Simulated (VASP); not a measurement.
# CsI (Fm-3m) in VASP: further runs, part 2 of 2

VASP 6.6.1.

## 3. Single point, PBE

This run uses another cell than the first one, of 51.62 Å³/atom, 1.136 times its volume.

File INCAR:

```
SYSTEM = CsI
PREC     = Accurate       ! precision mode
ENCUT    = 500            ! plane-wave cutoff, eV
EDIFF    = 1E-6           ! SCF threshold, eV
ISMEAR   = 0              ! smearing method
SIGMA    = 0.01           ! smearing width, eV
LREAL    = .False.        ! projectors in reciprocal space
LASPH    = .True.         ! aspherical terms in the spheres
NELM     = 120            ! most SCF steps
ALGO     = Normal         ! electronic algorithm
ISIF     = 2              ! what is computed and relaxed
LWAVE    = .False.        ! write WAVECAR
LCHARG   = .False.        ! write CHGCAR
GGA      = PE             ! functional
NBANDS   = 15             ! bands
GGA_COMPAT= .False.
```

File KPOINTS:

```
Automatic mesh
0
Gamma
  6 6 6
  0 0 0
```

File POSCAR:

```
CsI
1.0
    0.0000000000      3.7234826021      3.7234826021
    3.7234826021      0.0000000000      3.7234826021
    3.7234826021      3.7234826021      0.0000000000
Cs I
1 1
Direct
    0.0000000000      0.0000000000      0.0000000000
    0.5000000000      0.5000000000      0.5000000000
```

Potentials or basis: VASP PAW PBE potentials, release 64 (Cs_sv, I).

The run is started by

```
$ cat potpaw_PBE.64/Cs_sv/POTCAR potpaw_PBE.64/I/POTCAR > POTCAR
$ mpirun -np 1 vasp_std > vasp.out
```

OUTCAR:

```text
SYSTEM = CsI
   PREC = Accurate
   ENCUT = 500
   EDIFF = 1E-6
   ISMEAR = 0
   LREAL = .False.
   LASPH = .True.
   NELM = 120
   ISIF = 2
   GGA = PE

 ion  position               nearest neighbor table
   1  0.000  0.000  0.000-
   2  0.500  0.500  0.500-

  LATTYP: Found a face centered cubic cell.
 ALAT       =     7.4469652042

  Lattice vectors:

 A1 = (   0.0000000000,   3.7234826021,   3.7234826021)
 A2 = (   3.7234826021,   0.0000000000,   3.7234826021)
 A3 = (   3.7234826021,   3.7234826021,   0.0000000000)

Analysis of symmetry for initial positions (statically):
=====================================================================
 Subroutine PRICEL returns:
 Original cell was already a primitive cell.

 Routine SETGRP: Setting up the symmetry group for a
 face centered cubic supercell.

 Subroutine GETGRP returns: Found 48 space group operations
 (whereof 48 operations were pure point group operations)
 out of a pool of 48 trial point group operations.

The static configuration has the point symmetry O_h .

Analysis of symmetry for dynamics (positions and initial velocities):
=====================================================================
 Subroutine PRICEL returns:
 Original cell was already a primitive cell.

 Routine SETGRP: Setting up the symmetry group for a
 face centered cubic supercell.

 Subroutine GETGRP returns: Found 48 space group operations
 (whereof 48 operations were pure point group operations)
 out of a pool of 48 trial point group operations.

The dynamic configuration has the point symmetry O_h .

 Subroutine INISYM returns: Found 48 space group operations
 (whereof 48 operations are pure point group operations),
 and found     1 'primitive' translations

----------------------------------------------------------------------------------------

                                     Primitive cell

  volume of cell :     103.2471

  direct lattice vectors                    reciprocal lattice vectors
     0.000000000  3.723482602  3.723482602    -0.134282889  0.134282889  0.134282889
     3.723482602  0.000000000  3.723482602     0.134282889 -0.134282889  0.134282889
     3.723482602  3.723482602  0.000000000     0.134282889  0.134282889 -0.134282889

  length of vectors
     5.265799595  5.265799595  5.265799595     0.232584786  0.232584786  0.232584786

  position of ions in fractional coordinates (direct lattice)
     0.000000000  0.000000000  0.000000000
     0.500000000  0.500000000  0.500000000

  ion indices of the primitive-cell ions
   primitive index   ion index
                 1           1
                 2           2

----------------------------------------------------------------------------------------

 KPOINTS: Automatic mesh

Automatic generation of k-mesh.
 Grid dimensions read from file:
 generate k-points for:    6    6    6

 Generating k-lattice:

  Cartesian coordinates                     Fractional coordinates (reciprocal lattice)
    -0.022380481  0.022380481  0.022380481     0.166666667  0.000000000  0.000000000
     0.022380481 -0.022380481  0.022380481     0.000000000  0.166666667  0.000000000
     0.022380481  0.022380481 -0.022380481     0.000000000  0.000000000  0.166666667

  Length of vectors
     0.038764131  0.038764131  0.038764131

  Shift w.r.t. Gamma in fractional coordinates (k-lattice)
     0.000000000  0.000000000  0.000000000

 Subroutine IBZKPT returns following result:
 ===========================================

 Found     16 irreducible k-points:

 Following reciprocal coordinates:
            Coordinates               Weight
  0.000000  0.000000  0.000000      1.000000
  0.166667  0.000000  0.000000      8.000000
  0.333333  0.000000  0.000000      8.000000
  0.500000  0.000000  0.000000      4.000000
  0.166667  0.166667  0.000000      6.000000
  0.333333  0.166667  0.000000     24.000000
[... 8 lines left out ...]
 -0.333333  0.333333  0.166667     24.000000
 -0.333333  0.500000  0.166667     12.000000
   k-points           NKPTS =     16   k-points in BZ     NKDIM =     16   number of bands    NBANDS=     15
   number of dos      NEDOS =    301   number of ions     NIONS =      2
   total plane-waves  NPLWV =  64000
   dimension x,y,z NGX =    40 NGY =   40 NGZ =   40
   dimension x,y,z NGXF=    80 NGYF=   80 NGZF=   80
   ions per type =               1   1
   NGX,Y,Z   is equivalent  to a cutoff of  12.63, 12.63, 12.63 a.u.
   NGXF,Y,Z  is equivalent  to a cutoff of  25.26, 25.26, 25.26 a.u.
 SYSTEM =  CsI
   PREC   = accura    normal or accurate (medium, high low for compatibility)
   ISTART =      0    job   : 0-new  1-cont  2-samecut
   ICHARG =      2    charge: 1-file 2-atom 10-const
   ISPIN  =      1    spin polarized calculation?
   LNONCOLLINEAR =      F non collinear calculations
   LSORBIT =      F    spin-orbit coupling
   LASPH  =      T    aspherical Exc in radial PAW
   ENCUT  =  500.0 eV  36.75 Ry    6.06 a.u.   9.60  9.60  9.60*2*pi/ulx,y,z
   NELM   =    120;   NELMIN=  2; NELMDL= -5     # of ELM steps
   EDIFF  = 0.1E-05   stopping-criterion for ELM
   LREAL  =      F    real-space projection
   EDIFFG = 0.1E-04   stopping-criterion for IOM
   NSW    =      0    number of steps for IOM
   IBRION =     -1    ionic relax: 0-MD 1-quasi-New 2-CG
   NFREE  =      0    steps in history (QN), initial steepest desc. (CG)
   ISIF   =      2    stress and relaxation
   ISYM   =      2    0-nonsym 1-usesym 2-fastsym
   POTIM  = 0.5000    time-step for ionic-motion
   TEBEG  =    0.0;   TEEND  =   0.0 temperature during run
   PSTRESS=    0.0 pullay stress
   NELECT =      16.0000    total number of electrons
   NUPDOWN=      -1.0000    fix difference up-down
   EMIN   =  10.00;   EMAX   =-10.00  energy-range for DOS
   EFERMI =   0.00;   METHOD = LEGACY
   ISMEAR =     0;   SIGMA  =   0.01  broadening in eV -4-tet -1-fermi 0-gaus
   EFERMI_NEDOS =   21; number of points for ismear=-14 and -15
   IALGO  =     38    algorithm
   IMIX   =      4    mixing-type and parameters
     AMIX     =   0.40;   BMIX     =  1.00
     AMIX_MAG =   1.60;   BMIX_MAG =  1.00
  volume/ion in A,a.u.               =      51.62       348.37
  Fermi-wavevector in a.u.,A,eV,Ry     =   0.879337  1.661707 10.520489  0.773234
  Thomas-Fermi vector in A             =   1.999547
   LORBIT       =      0    0 simple, 1 ext, 2 COOP (PROOUT), +10 PAW based schemes
   GGA     = PE    functional components
   LHFCALC =     F    Hartree Fock is set to
   AEXX    =    0.0000 exact exchange contribution
   IVDW    =     0    specifies the selected vdW correction
   LEPSILON=     F    determine dielectric tensor
   LRPA    =     F    only Hartree local field effects (RPA)
 non-spin polarized calculation
 Gauss-broadening in eV      SIGMA  =   0.01
  energy-cutoff  :      500.00
  volume of cell :      103.25
 maximum number of plane-waves:      2685
 NGX is ok and might be reduce to    40
   NGX = 19   NGY = 19   NGZ = 19

 number of electron      15.9999998 magnetization

 Free energy of the ion-electron system (eV)
  ---------------------------------------------------
  ext. energy  EPLUGINS =         0.00000000
  ---------------------------------------------------
  free energy    TOTEN  =        -5.40907071 eV

  energy without entropy =       -5.40907071  energy(sigma->0) =       -5.40907071

 E-fermi :   0.0407     XC(G=0):  -7.2883

 val. band max:       -0.0601101316   @ k =   0.0000   0.0000   0.0000
 cond. band min:       4.1505294549   @ k =   0.0000   0.0000   0.0000
 fundamental gap:      4.2106395865
 Fermi energy:         0.0407304413

 k-point     1 :       0.0000    0.0000    0.0000
  band No.  band energies     occupation
      1     -19.7711      2.00000
      2     -10.3858      2.00000
      3      -6.5899      2.00000
      4      -6.5899      2.00000
      5      -6.5899      2.00000
      6      -0.0601      2.00000
      7      -0.0601      2.00000
      8      -0.0601      2.00000
      9       4.1505      0.00000
     10       5.5651      0.00000
     11       5.5651      0.00000
     12       5.5651      0.00000
     13       6.2088      0.00000
     14       6.2088      0.00000
[... 257 lines left out ...]
      2     -10.3780      2.00000
      3      -6.8305      2.00000
      4      -6.7458      2.00000
      5      -6.5859      2.00000
      6      -0.5157      2.00000
      7      -0.3078      2.00000
      8      -0.2187      2.00000
      9       4.9094      0.00000
     10       6.6294      0.00000
     11       6.7873      0.00000
     12       7.3924      0.00000
     13       8.1724      0.00000
     14       8.7283      0.00000
     15       9.7102      0.00000

------------------------ aborting loop because EDIFF is reached ----------------------------------------

  FORCE on cell =-STRESS in cart. coord.  units (eV):
  Direction    XX          YY          ZZ          XY          YZ          ZX
  --------------------------------------------------------------------------------------
  -------------------------------------------------------------------------------------
  Total        1.3127013      1.3127013      1.3127013      0.0000000      0.0000000     -0.0000000
  in kB       20.3703511     20.3703511     20.3703511      0.0000000      0.0000000     -0.0000000
  external PRESSURE =      20.3703511 kB  Pullay stress =       0.0000000 kB

 VOLUME and BASIS-vectors are now :
 -----------------------------------------------------------------------------
  energy-cutoff  :      500.00
  volume of cell :      103.25
      direct lattice vectors                 reciprocal lattice vectors
     0.000000000  3.723482602  3.723482602    -0.134282889  0.134282889  0.134282889
     3.723482602  0.000000000  3.723482602     0.134282889 -0.134282889  0.134282889
     3.723482602  3.723482602  0.000000000     0.134282889  0.134282889 -0.134282889

 POSITION                                       TOTAL-FORCE (eV/Angst)
 -----------------------------------------------------------------------------------
      0.00000      0.00000      0.00000        -0.000000      0.000000      0.000000
      3.72348      3.72348      3.72348         0.000000     -0.000000     -0.000000
 -----------------------------------------------------------------------------------
    total drift:                                0.000000     -0.000000     -0.000000

  FREE ENERGIE OF THE ION-ELECTRON SYSTEM (eV)
  ---------------------------------------------------
  free  energy   TOTEN  =        -5.4090707145 eV

  energy  without entropy=       -5.4090707145  energy(sigma->0) =       -5.40907071
```

Run time: 48 s. Hardware: 1 thread of Intel Xeon 8259CL, shared host; peak memory 0.24 GiB.

What came out:

```
Free energy            : -5.4091 eV
Pressure               : 2.0 GPa
Band gap on the k mesh : 4.21 eV, direct
```

Levels at points of the mesh, in eV from the valence-band top:
| k point | band 6 | band 7 | band 8 | band 9 | band 10 | band 11 |
| --- | --- | --- | --- | --- | --- | --- |
| (0.00, 0.00, 0.00) | 0.00 | 0.00 | 0.00 | 4.21 | 5.63 | 5.63 |
| (0.50, 0.00, 0.00) | -1.00 | -0.48 | -0.48 | 6.12 | 6.66 | 7.65 |
| (0.50, 0.50, 0.00) | -0.27 | -0.08 | -0.08 | 4.28 | 6.31 | 7.16 |

Caveat: spin-orbit coupling is left out, which moves the levels of the heavy elements.
